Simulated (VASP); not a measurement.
# BeSe2 (C2/c) in VASP: a series of runs

Runs on BeSe2. Level: LDA. Tasks: single point, relaxation of cell and atoms.

Everything below comes from runs of VASP 6.6.1. Logs are shortened: lines on timing, memory, paths and dates and some standing lists are left out, and cuts for length are marked.

## 1. The cell of the first run

It takes space group C2/c (No. 15, monoclinic). Conventional cell: a = 9.809 Å, b = 3.518 Å, c = 6.490 Å, α = 90.00°, β = 105.24°, γ = 90.00°. Within 3.1 Å of Be (site symmetry 2) lie 6 Se at 2.38 to 2.44 Å. Se (site symmetry 1) has 3 Be at 2.38 to 2.44 Å and 4 Se at 2.44 to 3.28 Å within 3.3 Å.

## 2. Single point, LDA

INCAR

```
SYSTEM = BeSe2
ALGO = Normal
EDIFF = 1E-6
ENCUT = 520
ISIF = 2
ISMEAR = 0
LASPH = .TRUE.
LCHARG = .FALSE.
LREAL = .FALSE.
LWAVE = .FALSE.
NBANDS = 23
NELM = 100
PREC = Accurate
SIGMA = 0.1
```

KPOINTS

```
k-points
0
G
  6 6 4
  0 0 0
```

POSCAR

```
BeSe2
1.0
    4.8193029093     -1.7591585020      0.9106865895
    4.8193029093      1.7591585020      0.9106865895
   -2.8385883792      0.0000000000      5.8363223845
Be Se
2 4
Direct
    0.7768755073      0.2231244927      0.2500000000
    0.2231244927      0.7768755073      0.7500000000
    0.8573660167      0.3879847072     -0.0225766618
    0.6120152928      0.1426339833      0.5225766618
    0.1426339833      0.6120152928      1.0225766618
    0.3879847072      0.8573660167      0.4774233382
```

Potentials or basis: VASP PAW LDA potentials, release 64 (Be, Se).

The run is started by

```bash
> cat potpaw_LDA.64/Be/POTCAR potpaw_LDA.64/Se/POTCAR > POTCAR
> mpirun -np 1 vasp_std > vasp.out
```

OUTCAR:

```text
SYSTEM = BeSe2
   EDIFF = 1E-6
   ENCUT = 520
   ISIF = 2
   ISMEAR = 0
   LASPH = .TRUE.
   LREAL = .FALSE.
   NELM = 100
   PREC = Accurate

 ion  position               nearest neighbor table
   1  0.777  0.223  0.250-   6 2.38   5 2.38   4 2.39   3 2.39   6 2.44   5 2.44
   2  0.223  0.777  0.750-   3 2.38   4 2.38   6 2.39   5 2.39   4 2.44   3 2.44
   3  0.857  0.388  0.977-   2 2.38   1 2.39   2 2.44   5 2.44
   4  0.612  0.143  0.523-   2 2.38   1 2.39   2 2.44   6 2.44
   5  0.143  0.612  0.023-   1 2.38   2 2.39   1 2.44   3 2.44
   6  0.388  0.857  0.477-   1 2.38   2 2.39   1 2.44   4 2.44

  LATTYP: Found a base centered monoclinic cell.
 ALAT       =     9.8091856127
 B/A-ratio  =     0.3586757497
 C/A-ratio  =     0.6616258750
 COS(beta)  =    -0.2627939162

  Lattice vectors:

 A1 = (   4.8193029093,  -1.7591585020,   0.9106865895)
 A2 = (   4.8193029093,   1.7591585020,   0.9106865895)
 A3 = (  -2.8385883792,   0.0000000000,   5.8363223845)

Analysis of symmetry for initial positions (statically):
=====================================================================
 Subroutine PRICEL returns:
 Original cell was already a primitive cell.

 Routine SETGRP: Setting up the symmetry group for a
 base centered monoclinic supercell.

 Subroutine GETGRP returns: Found  4 space group operations
 (whereof  2 operations were pure point group operations)
 out of a pool of  4 trial point group operations.

The static configuration has the point symmetry S_2 .
 The point group associated with its full space group is C_2h.

Analysis of symmetry for dynamics (positions and initial velocities):
=====================================================================
 Subroutine PRICEL returns:
 Original cell was already a primitive cell.

 Routine SETGRP: Setting up the symmetry group for a
 base centered monoclinic supercell.

 Subroutine GETGRP returns: Found  4 space group operations
 (whereof  2 operations were pure point group operations)
 out of a pool of  4 trial point group operations.

The dynamic configuration has the point symmetry S_2 .
 The point group associated with its full space group is C_2h.

 Subroutine INISYM returns: Found  4 space group operations
 (whereof  2 operations are pure point group operations),
 and found     1 'primitive' translations

----------------------------------------------------------------------------------------

                                     Primitive cell

  volume of cell :     108.0548

  direct lattice vectors                    reciprocal lattice vectors
     4.819302909 -1.759158502  0.910686590     0.095016754 -0.284226805  0.046212912
     4.819302909  1.759158502  0.910686590     0.095016754  0.284226805  0.046212912
    -2.838588379  0.000000000  5.836322384    -0.029652400  0.000000000  0.156918858

  length of vectors
     5.210534448  5.210534448  6.490011014     0.303230430  0.303230430  0.159695938

  position of ions in fractional coordinates (direct lattice)
     0.776875507  0.223124493  0.250000000
     0.223124493  0.776875507  0.750000000
     0.857366017  0.387984707  0.977423338
     0.612015293  0.142633983  0.522576662
     0.142633983  0.612015293  0.022576662
     0.387984707  0.857366017  0.477423338

  ion indices of the primitive-cell ions
   primitive index   ion index
                 1           1
                 2           2
                 3           3
                 4           4
                 5           5
                 6           6

----------------------------------------------------------------------------------------

 KPOINTS: k-points

Automatic generation of k-mesh.
 Grid dimensions read from file:
 generate k-points for:    6    6    4

 Generating k-lattice:

  Cartesian coordinates                     Fractional coordinates (reciprocal lattice)
     0.015836126 -0.047371134  0.007702152     0.166666667  0.000000000  0.000000000
     0.015836126  0.047371134  0.007702152     0.000000000  0.166666667  0.000000000
    -0.007413100  0.000000000  0.039229714     0.000000000  0.000000000  0.250000000

  Length of vectors
     0.050538405  0.050538405  0.039923985

  Shift w.r.t. Gamma in fractional coordinates (k-lattice)
     0.000000000  0.000000000  0.000000000

 Subroutine IBZKPT returns following result:
 ===========================================

 Found     47 irreducible k-points:

 Following reciprocal coordinates:
            Coordinates               Weight
  0.000000  0.000000  0.000000      1.000000
  0.166667  0.000000  0.000000      4.000000
  0.333333 -0.000000  0.000000      4.000000
  0.500000 -0.000000 -0.000000      2.000000
  0.166667  0.166667  0.000000      2.000000
  0.333333  0.166667 -0.000000      4.000000
[... 16 lines left out ...]
 -0.333333  0.166667  0.250000      4.000000
 -0.166667  0.166667  0.250000      4.000000
 [... further k-points ...]
   k-points           NKPTS =     47   k-points in BZ     NKDIM =     47   number of bands    NBANDS=     23
   number of dos      NEDOS =    301   number of ions     NIONS =      6
   total plane-waves  NPLWV =  76800
   dimension x,y,z NGX =    40 NGY =   40 NGZ =   48
   dimension x,y,z NGXF=    80 NGYF=   80 NGZF=   96
   ions per type =               2   4
   NGX,Y,Z   is equivalent  to a cutoff of  12.76, 12.76, 12.30 a.u.
   NGXF,Y,Z  is equivalent  to a cutoff of  25.52, 25.52, 24.59 a.u.
 SYSTEM =  BeSe2
   PREC   = accura    normal or accurate (medium, high low for compatibility)
   ISTART =      0    job   : 0-new  1-cont  2-samecut
   ICHARG =      2    charge: 1-file 2-atom 10-const
   ISPIN  =      1    spin polarized calculation?
   LNONCOLLINEAR =      F non collinear calculations
   LSORBIT =      F    spin-orbit coupling
   LASPH  =      T    aspherical Exc in radial PAW
   ENCUT  =  520.0 eV  38.22 Ry    6.18 a.u.   9.69  9.69 12.07*2*pi/ulx,y,z
   NELM   =    100;   NELMIN=  2; NELMDL= -5     # of ELM steps
   EDIFF  = 0.1E-05   stopping-criterion for ELM
   LREAL  =      F    real-space projection
   EDIFFG = 0.1E-04   stopping-criterion for IOM
   NSW    =      0    number of steps for IOM
   IBRION =     -1    ionic relax: 0-MD 1-quasi-New 2-CG
   NFREE  =      0    steps in history (QN), initial steepest desc. (CG)
   ISIF   =      2    stress and relaxation
   ISYM   =      2    0-nonsym 1-usesym 2-fastsym
   POTIM  = 0.5000    time-step for ionic-motion
   TEBEG  =    0.0;   TEEND  =   0.0 temperature during run
   PSTRESS=    0.0 pullay stress
   NELECT =      28.0000    total number of electrons
   NUPDOWN=      -1.0000    fix difference up-down
   EMIN   =  10.00;   EMAX   =-10.00  energy-range for DOS
   EFERMI =   0.00;   METHOD = LEGACY
   ISMEAR =     0;   SIGMA  =   0.10  broadening in eV -4-tet -1-fermi 0-gaus
   EFERMI_NEDOS =   21; number of points for ismear=-14 and -15
   IALGO  =     38    algorithm
   IMIX   =      4    mixing-type and parameters
     AMIX     =   0.40;   BMIX     =  1.00
     AMIX_MAG =   1.60;   BMIX_MAG =  1.00
  volume/ion in A,a.u.               =      18.01       121.53
  Fermi-wavevector in a.u.,A,eV,Ry     =   1.043709  1.972324 14.821218  1.089329
  Thomas-Fermi vector in A             =   2.178430
   LORBIT       =      0    0 simple, 1 ext, 2 COOP (PROOUT), +10 PAW based schemes
   GGA     = CA    functional components
   LHFCALC =     F    Hartree Fock is set to
   AEXX    =    0.0000 exact exchange contribution
   IVDW    =     0    specifies the selected vdW correction
   LEPSILON=     F    determine dielectric tensor
   LRPA    =     F    only Hartree local field effects (RPA)
 non-spin polarized calculation
 Gauss-broadening in eV      SIGMA  =   0.10
  energy-cutoff  :      520.00
  volume of cell :      108.05
 maximum number of plane-waves:      2936
   NGX = 19   NGY = 19   NGZ = 25

 number of electron      28.0000001 magnetization

 Free energy of the ion-electron system (eV)
  ---------------------------------------------------
  ext. energy  EPLUGINS =         0.00000000
  ---------------------------------------------------
  free energy    TOTEN  =       -26.44648659 eV

  energy without entropy =      -26.43957105  energy(sigma->0) =      -26.44302882

 E-fermi :   4.9536     XC(G=0): -10.0665

 val. band max:        4.9427252234   @ k =   0.5000   0.3333   0.5000
 cond. band min:       4.9864859168   @ k =   0.3333   0.3333   0.0000
 fundamental gap:      0.0437606934
 Fermi energy:         4.9536288068

 k-point     1 :       0.0000    0.0000    0.0000
  band No.  band energies     occupation
      1     -10.9577      2.00000
      2      -9.8736      2.00000
      3      -6.8677      2.00000
      4      -6.7460      2.00000
      5      -2.3325      2.00000
      6      -1.9306      2.00000
[... 15 lines left out ...]
     22      10.1963      0.00000
     23      12.3537      0.00000

 k-point     2 :       0.1667    0.0000    0.0000
  band No.  band energies     occupation
      1     -10.7201      2.00000
      2      -9.6957      2.00000
      3      -6.9481      2.00000
      4      -6.8642      2.00000
      5      -1.9723      2.00000
      6      -1.9067      2.00000
[... 15 lines left out ...]
     22      11.2673      0.00000
     23      12.0418      0.00000

 k-point     3 :       0.3333   -0.0000    0.0000
  band No.  band energies     occupation
      1     -10.0861      2.00000
      2      -9.3247      2.00000
      3      -7.2407      2.00000
      4      -7.0860      2.00000
      5      -1.4816      2.00000
      6      -1.3201      2.00000
[... 15 lines left out ...]
     22      11.2119      0.00000
     23      11.4724      0.00000

 k-point     4 :       0.5000   -0.0000   -0.0000
  band No.  band energies     occupation
      1      -9.4537      2.00000
      2      -9.3261      2.00000
      3      -7.4515      2.00000
      4      -7.2393      2.00000
      5      -1.3774      2.00000
      6      -1.1999      2.00000
[... 15 lines left out ...]
     22      11.5334      0.00000
     23      12.2515      0.00000

 k-point     5 :       0.1667    0.1667    0.0000
  band No.  band energies     occupation
      1     -10.7992      2.00000
      2      -9.7575      2.00000
      3      -7.4591      2.00000
      4      -7.1048      2.00000
      5      -2.1024      2.00000
      6      -1.4613      2.00000
[... 15 lines left out ...]
     22       9.7653      0.00000
     23      11.3628      0.00000

 k-point     6 :       0.3333    0.1667   -0.0000
  band No.  band energies     occupation
      1     -10.4101      2.00000
      2      -9.4946      2.00000
      3      -7.8609      2.00000
      4      -7.3903      2.00000
      5      -1.7514      2.00000
      6      -0.5937      2.00000
[... 15 lines left out ...]
     22      10.6263      0.00000
     23      11.4773      0.00000

 k-point     7 :       0.5000    0.1667   -0.0000
  band No.  band energies     occupation
      1      -9.6789      2.00000
      2      -9.2249      2.00000
      3      -8.0177      2.00000
      4      -7.4192      2.00000
      5      -1.3288      2.00000
      6      -1.0026      2.00000
[... 353 lines left out ...]
     22      10.1032      0.00000
     23      11.7567      0.00000

 k-point    21 :       0.3333    0.1667    0.2500
  band No.  band energies     occupation
      1     -10.1857      2.00000
      2      -9.7975      2.00000
      3      -8.0260      2.00000
      4      -7.1575      2.00000
      5      -1.4307      2.00000
      6      -0.3138      2.00000
[... 15 lines left out ...]
     22      11.2120      0.00000
     23      11.3591      0.00000

 k-point    22 :       0.5000    0.1667    0.2500
  band No.  band energies     occupation
      1      -9.4894      2.00000
      2      -9.3946      2.00000
      3      -8.1927      2.00000
      4      -7.2716      2.00000
      5      -1.2927      2.00000
      6      -0.8873      2.00000
[... 15 lines left out ...]
     22      11.6409      0.00000
     23      11.8835      0.00000

 k-point    23 :      -0.3333    0.1667    0.2500
  band No.  band energies     occupation
      1      -9.5680      2.00000
      2      -9.1305      2.00000
      3      -7.7710      2.00000
      4      -6.9854      2.00000
      5      -1.8899      2.00000
      6      -1.6768      2.00000
[... 15 lines left out ...]
     22      11.0698      0.00000
     23      11.5930      0.00000

 k-point    24 :      -0.1667    0.1667    0.2500
  band No.  band energies     occupation
      1     -10.1229      2.00000
      2      -9.5233      2.00000
      3      -7.0022      2.00000
      4      -6.7347      2.00000
      5      -1.9317      2.00000
      6      -1.8235      2.00000
[... 15 lines left out ...]
     22      11.5851      0.00000
     23      12.4702      0.00000

 [... further k-points ...]

------------------------ aborting loop because EDIFF is reached ----------------------------------------

  FORCE on cell =-STRESS in cart. coord.  units (eV):
  Direction    XX          YY          ZZ          XY          YZ          ZX
  --------------------------------------------------------------------------------------
  -------------------------------------------------------------------------------------
  Total        0.1268204     -0.1266679     -0.0733368      0.0000000      0.0000000      0.1174459
  in kB        1.8804235     -1.8781622     -1.0873972      0.0000000      0.0000000      1.7414228
  external PRESSURE =      -0.3617120 kB  Pullay stress =       0.0000000 kB

 VOLUME and BASIS-vectors are now :
 -----------------------------------------------------------------------------
  energy-cutoff  :      520.00
  volume of cell :      108.05
      direct lattice vectors                 reciprocal lattice vectors
     4.819302909 -1.759158502  0.910686590     0.095016754 -0.284226805  0.046212912
     4.819302909  1.759158502  0.910686590     0.095016754  0.284226805  0.046212912
    -2.838588379  0.000000000  5.836322384    -0.029652400  0.000000000  0.156918858

 POSITION                                       TOTAL-FORCE (eV/Angst)
 -----------------------------------------------------------------------------------
      4.10966     -0.97414      2.36977        -0.000000      0.009874     -0.000000
      2.69036      0.97414      5.28793        -0.000000     -0.009874     -0.000000
      3.22722     -0.82572      6.83868        -0.044415      0.004300     -0.007442
      2.15350     -0.82572      3.73717         0.044415      0.004300      0.007442
      3.57280      0.82572      0.81901         0.044415     -0.004300      0.007442
      4.64651      0.82572      3.92052        -0.044415     -0.004300     -0.007442
 -----------------------------------------------------------------------------------
    total drift:                                0.000000     -0.000000     -0.000000

  FREE ENERGIE OF THE ION-ELECTRON SYSTEM (eV)
  ---------------------------------------------------
  free  energy   TOTEN  =       -26.4464865925 eV

  energy  without entropy=      -26.4395710520  energy(sigma->0) =      -26.44302882
```

Wall time 3.9 min (1 thread of Intel Xeon 8259CL, shared host); peak memory 0.27 GiB.

Results:

| Item | Value |
| --- | --- |
| Free energy | -26.4465 eV |
| Pressure | 0.0 GPa |
| Largest force | 0.045 eV/Å |
| Band gap on the k mesh | zero (bands 14 and 15 overlap by 0.34 eV) |

Forces on the atoms (eV/Å):
```
Be   0.000  0.010  0.000
Be   0.000 -0.010  0.000
Se  -0.044  0.004 -0.007
Se   0.044  0.004  0.007
Se   0.044 -0.004  0.007
Se  -0.044 -0.004 -0.007
```

Stress tensor (GPa, compression positive):
```
 0.19  0.00  0.17
 0.00 -0.19  0.00
 0.17  0.00 -0.11
```

Caveat: semilocal functionals underestimate gaps, and a narrow one can read as zero.

## 3. Relaxation of cell and atoms, LDA

This run uses another cell than the first one, of 17.06 Å³/atom.

INCAR

```
PREC = Accurate
ENCUT = 600
EDIFF = 1E-7
ISMEAR = 0
SIGMA = 0.1
LREAL = False
LASPH = True
NELM = 100
ALGO = Normal
ISIF = 3
LWAVE = False
LCHARG = False
IBRION = 2
NSW = 80
EDIFFG = -0.05
```

KPOINTS

```
Automatic mesh
0
Gamma
  6 6 4
```

POSCAR

```
BeSe2
1.0
    3.8405287558     -1.9825854263     -0.0070958281
    3.8405287558      1.9825854263     -0.0070958281
   -3.5417365680      0.0000000000      6.7263618244
Be Se
2 4
Direct
    0.8595240715      0.1404759285      0.2500000000
    0.1404759285      0.8595240715      0.7500000000
    0.8013245709      0.5150350688      0.0221005127
    0.4849649312      0.1986754291      0.4778994873
    0.1986754291      0.4849649312      0.9778994873
    0.5150350688      0.8013245709      0.5221005127
```

Potentials or basis: VASP PAW LDA potentials, release 64 (Be, Se).

The run is started by

```bash
> cat potpaw_LDA.64/Be/POTCAR potpaw_LDA.64/Se/POTCAR > POTCAR
> mpirun -np 1 vasp_std > vasp.out
```

Run time: 70 min. Hardware: 1 thread of Intel Xeon 8259CL, shared host; peak memory 0.3 GiB.

It converged, with:

- Free energy: -26.4303 eV
- Relaxed volume: 17.78 Å³/atom
- Relaxed cell: a = 5.229 Å, b = 5.229 Å, c = 6.494 Å, α = 105.85°, β = 105.85°, γ = 38.87°
- Space group after relaxing (to 0.1 Å): C2/c (No. 15)
- Pressure after relaxing: -0.1 GPa
- Largest force after relaxing: 0.047 eV/Å
- Band gap on the k mesh: zero (bands 14 and 15 overlap by 0.27 eV)

Forces in eV/Å, atoms in the order of the input:
```
Be   0.000  0.036  0.000
Be   0.000 -0.036  0.000
Se   0.008 -0.013 -0.045
Se  -0.008 -0.013  0.045
Se  -0.008  0.013  0.045
Se   0.008  0.013 -0.045
```

Stress tensor (GPa, compression positive):
```
-0.35  0.00  0.30
 0.00 -0.15  0.00
 0.30  0.00  0.23
```

Final structure:
```
Be Se
1.0
     4.80299   -1.74017    1.11832
     4.80299    1.74017    1.11832
    -3.24132    0.00000    5.62770
Be Se
2 4
Direct
  0.81556 0.18444 0.25000
  0.18444 0.81556 0.75000
  0.84069 0.40564 0.98933
  0.59436 0.15931 0.51067
  0.15931 0.59436 0.01067
  0.40564 0.84069 0.48933
```

Levels at points of the mesh, in eV from the Fermi level:
| k point | band 12 | band 13 | band 14 | band 15 | band 16 | band 17 |
| --- | --- | --- | --- | --- | --- | --- |
| (0.00, 0.00, 0.00) | -1.04 | -0.61 | -0.61 | 2.13 | 2.87 | 3.52 |
| (0.50, 0.00, 0.00) | -2.13 | -1.93 | -1.90 | 0.51 | 1.73 | 4.41 |
| (0.50, 0.50, 0.00) | -1.40 | -1.08 | -0.92 | 0.15 | 0.71 | 2.83 |
| (0.00, 0.00, 0.50) | -1.81 | -0.64 | -0.64 | 2.51 | 2.51 | 4.40 |
| (0.50, 0.00, 0.50) | -2.05 | -1.70 | -0.40 | -0.06 | 1.27 | 2.44 |
| (0.50, 0.50, 0.50) | -2.39 | -0.85 | -0.85 | 0.59 | 0.59 | 4.06 |

Caveat: semilocal functionals underestimate gaps, and a narrow one can read as zero; a cell axis changed by over 15 % at a fixed basis, so the end point is rough; the relaxation stopped at a loose force limit of 0.05 eV/Å, so its end isn't a converged minimum.

The gap in the log of VASP goes by the Fermi energy; the results here count the filled bands.